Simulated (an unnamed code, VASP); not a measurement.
**CsI in VASP and in the unnamed code**

```
Cs I
1.0
     4.56670    0.00000    0.00000
     0.00000    4.56670    0.00000
     0.00000    0.00000    4.56670
Cs I
1 1
Direct
  0.00000 0.00000 0.00000
  0.50000 0.50000 0.50000
```

Alike in both runs: task single point; functional r2SCAN; k mesh 6 × 6 × 6; occupations gaussian, width 0.05 eV; non-collinear spin, spin-orbit coupling.

```csv
,VASP,unnamed code
version,VASP 6.6.1,unnamed code
potentials or method,"VASP PAW PBE potentials, release 64 (Cs_sv, I)","plane waves, PAW"
plane-wave cutoff (eV),550,500
valence electrons in the cell,16,26
```

|  | VASP | unnamed code | unnamed code less VASP |
| --- | --- | --- | --- |
| pressure (GPa) | 0.4 | 0.4 | -0.04 |

VASP's potentials were made for PBE, not for r2SCAN. VASP's potentials hold 16 valence electrons a cell and the unnamed code's 26, so a difference there can come from the potentials and not from the codes.

Run times:

- unnamed code: 53 s of wall time on 4 threads of an Arm Neoverse V1, started by `dft run input.yaml --threads 4 --pin off --max-ram 9216MiB --backend cpu --events-out ev --progress --plain --runs-dir out`.

Each time is that of a single run on a shared host, so it is rough. A time includes anything else that the run computed. The unnamed code was a development build.
